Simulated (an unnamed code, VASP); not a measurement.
# Ti: VASP beside the unnamed code

The input INCAR:

```
PREC     = Accurate       # precision mode
ENCUT    = 550            # plane-wave cutoff, eV
EDIFF    = 1E-6           # SCF threshold, eV
ISMEAR   = 0              # smearing method
SIGMA    = 0.15           # smearing width, eV
LREAL    = False          # projectors in reciprocal space
LASPH    = True           # aspherical terms in the spheres
NELM     = 300            # most SCF steps
ALGO     = All            # electronic algorithm
ISIF     = 2              # what is computed and relaxed
LWAVE    = False          # write WAVECAR
LCHARG   = False          # write CHGCAR
GGA      = PE             # functional
NBANDS   = 45             # bands
GGA_COMPAT= False        
ISEARCH  = 1            
KPAR     = 4
```

KPOINTS

```
Automatic mesh
0
Gamma
  10 10 10
```

File POSCAR:

```
Ti
1.0
   -4.5790987815      0.0000000000      0.0000000000
   -2.2895493907      3.9656158712      2.8317615652
   -2.2895493907      3.9656158712     -2.8317615652
Ti
6
Direct
    0.0000000000      0.0000000000      0.0000000000
    0.0000000000      0.5000000000      0.5000000000
    0.6790708542      0.5833333333      0.0833333333
    0.6542624792      0.0833333333      0.5833333333
    0.3457375208      0.4166666667      0.9166666667
    0.3209291458      0.9166666667      0.4166666667
```

Input for the unnamed code:

```yaml
crystal:
  lattice:
    - [-4.5790987815, 0.0, 0.0]
    - [-2.2895493907, 3.9656158712, 2.8317615652]
    - [-2.2895493907, 3.9656158712, -2.8317615652]
  atoms:
    - { symbol: Ti, position: [0.0, 0.0, 0.0] }
    - { symbol: Ti, position: [0.0, 0.5, 0.5] }
    - { symbol: Ti, position: [0.6790708542, 0.5833333333, 0.0833333333] }
    - { symbol: Ti, position: [0.6542624792, 0.0833333333, 0.5833333333] }
    - { symbol: Ti, position: [0.3457375208, 0.4166666667, 0.9166666667] }
    - { symbol: Ti, position: [0.3209291458, 0.9166666667, 0.4166666667] }
basis:
  ecutwfc: 520.0
kpoints:
  mp_grid: { grid: [10, 10, 10] }
hamiltonian:
  xc: pbe
  pseudopotentials: { kind: paw, paw: { folder: soft_1 } }
scf:
  occupations: { method: gaussian, width: 0.15 }
output:
  forces: true
  stress: true
  eigenvalues: true
```

Change from the starting cell: mode 4 frozen in at -0.057 Å and mode 5 at +0.000 Å (largest displacements).

Alike in both runs: task single point; functional PBE; k mesh 10 × 10 × 10; occupations gaussian, width 0.15 eV; no spin polarisation.

```csv
,VASP,unnamed code
version,VASP 6.6.1,unnamed code
potentials or method,"VASP PAW PBE potentials, release 64 (Ti_sv)","scalar-relativistic, plane waves, PAW"
plane-wave cutoff (eV),550,520
valence electrons in the cell,72,72
```

```tsv
	VASP	unnamed code	unnamed code less VASP
gap on the k mesh at the Fermi level (eV)	none	none	-
pressure (GPa)	-0.2	0.0	+0.19
traceless stress, the component that is largest in VASP (GPa)	0.16	0.17	+0.003
rms of the force components (eV/Å)	0.058	0.059	+0.0007
```

Atom by atom the forces differ by 0.001 eV/Å (rms over components). A gap of «none» marks a metal or a gap that the smearing closes.

Run times:

|  | VASP | unnamed code |
| --- | --- | --- |
| wall time | not given | 15 s |
| run on | 4 cores (one MPI rank each) | 4 threads |
| processor | Intel Xeon Platinum 8488C (Sapphire Rapids) | Intel Xeon Platinum 8488C (Sapphire Rapids) |
| launch command | `mpirun -np 4 vasp_std > vasp.out` | `dft run input.yaml --threads 4 --pin off --max-ram 8192MiB --backend cpu --events-out ev --progress --plain --runs-dir out` |

Each run was timed once on a shared host, so it is rough. A time includes anything else that the run computed. The unnamed code was a development build.
